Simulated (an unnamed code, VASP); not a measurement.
## MgS: VASP beside the unnamed code

The input INCAR:

```
  ALGO = Normal
  EDIFF = 1E-6
  ENCUT = 600
  GGA = PE
  GGA_COMPAT = False
  ISIF = 2
  ISMEAR = 0
  LASPH = True
  LCHARG = False
  LNONCOLLINEAR = True
  LORBIT = 11
  LORBMOM = True
  LREAL = False
  LSORBIT = True
  LWAVE = False
  MAGMOM = 0 0 0 0 0 0 0 0 0 0 0 0
  NBANDS = 30
  NELM = 200
  PREC = Accurate
  SIGMA = 0.02
```

The input KPOINTS:

```
k-points
0
Gamma
  6 6 4
```

The input POSCAR:

```
MgS
1.0
    3.6734772213      0.0000000000      0.0000000000
    0.0000000000      3.6734772213      0.0000000000
    0.0000000000      0.0000000000      5.2500930598
Mg S
2 2
Direct
    0.0000000000      0.0000000000      0.0000000000
    0.5000000000      0.5000000000      0.5000000000
    0.5000000000      0.5000000000      0.0000000000
    0.0000000000      0.0000000000      0.5000000000
```

Input for the unnamed code:

```yaml
crystal:
  lattice:
    - [3.6734772213, 0.0, 0.0]
    - [0.0, 3.6734772213, 0.0]
    - [0.0, 0.0, 5.2500930598]
  atoms:
    - { symbol: Mg, position: [0.0, 0.0, 0.0] }
    - { symbol: S, position: [0.5, 0.5, 0.0] }
    - { symbol: Mg, position: [0.5, 0.5, 0.5] }
    - { symbol: S, position: [0.0, 0.0, 0.5] }
basis:
  ecutwfc: 420
kpoints:
  mp_grid: { grid: [6, 6, 4] }
  band_path:
    path:
      - [[0.0, 0.0, 0.0], [0.5, 0.5, 0.0], [0.5, 0.5, 0.5], [0.5, 0.0, 0.5], [0.0, 0.0, 0.0], [0.0, 0.0, 1.0], [0.25521167, 0.0, 1.0]]
      - [[0.74478833, 0.0, 0.0], [0.0, 0.0, 0.0]]
      - [[0.5, 0.5, 0.0], [0.74478833, 0.25521167, 0.0]]
      - [[0.25521167, 0.25521167, 1.0], [0.0, 0.0, 1.0]]
    npoints: 10
hamiltonian:
  xc: pbe
  pseudopotentials: { kind: paw_fr, paw: { folder: soft_1 } }
scf:
  occupations: { method: gaussian, width: 0.02 }
  n_extra_bands: 16
output:
  forces: true
  stress: true
  eigenvalues: true
magnetization:
  noncollinear: true
  spin_orbit: true
```

Alike in both runs: task single point; functional PBE; k mesh 6 × 6 × 4; occupations gaussian, width 0.02 eV; non-collinear spin, spin-orbit coupling.

|  | VASP | unnamed code |
| --- | --- | --- |
| version | VASP 6.6.1 | unnamed code |
| potentials or method | VASP PAW PBE potentials, release 64 (Mg, S) | plane waves, PAW |
| plane-wave cutoff (eV) | 600 | 420 |
| valence electrons in the cell | 16 | 32 |

The unnamed code gave:

| Property | Result |
| --- | --- |
| pressure (GPa) | 0.7 |

Problem. What did VASP give for the same quantities?

Solution. Pressure (GPa): 0.5.

VASP's potentials hold 16 valence electrons a cell and the unnamed code's 32, so a difference there can come from the potentials and not from the codes.

Time and hardware:

|  | VASP | unnamed code |
| --- | --- | --- |
| wall time | not given | 6.7 s |
| run on | 1 core | 4 threads |
| processor | virtual AMD Turin | Intel Xeon 6975P-C (Granite Rapids) |
| launch command | `mpirun -np 1 vasp_ncl > vasp.out` | `dft run input.yaml --threads 4 --pin off --max-ram 10240MiB --backend cpu --events-out ev --progress --plain --runs-dir out` |

Each time is that of a single run on a host shared with other jobs, which can slow it. A time includes anything else that the run computed. The unnamed code was a development build. These times show the scale of the cost.
